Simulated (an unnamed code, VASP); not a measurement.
## One calculation of LiF, two programs

```
Li F
1.0
     0.00000    1.95381    1.95381
     1.95381    0.00000    1.95381
     1.95381    1.95381    0.00000
Li F
1 1
Direct
  0.00000 0.00000 0.00000
  0.50000 0.50000 0.50000
```

Alike in both runs: functional LDA; k mesh 8 × 8 × 8; occupations gaussian, width 0.1 eV; no spin polarisation.

The unnamed code relaxed the structure, and its values are those at the end. VASP's run is a single point on that final structure, the one shown.

```csv
,VASP,unnamed code
version,VASP 6.6.1,unnamed code
potentials or method,"VASP PAW LDA potentials, release 64 (Li_sv, F)","scalar-relativistic, plane waves, PAW"
plane-wave cutoff (eV),750,420
valence electrons in the cell,10,10
```

```csv
,VASP,unnamed code,unnamed code less VASP
gap on the k mesh at the Fermi level (eV),9.69,9.71,+0.016
least direct gap on the mesh (eV),9.69,9.71,+0.016
pressure (GPa),-0.4,0.0,+0.42
```

The unnamed code warns that its potentials were made for another functional, while VASP's fit it. LDA's correlation is that of Perdew and Zunger in VASP and of Perdew and Wang (1992) in the unnamed code.

Cost of the runs:

- unnamed code: 2 s of wall time on 2 threads of an Arm Neoverse V1, started by `dft run input.yaml --threads 2 --pin off --max-ram 5120MiB --backend cpu --events-out ev --progress --plain --runs-dir out`.

Each time is that of a single run on a host shared with other jobs, which can slow it. The unnamed code's time covers its whole relaxation, of 7 steps. The unnamed code was a development build.
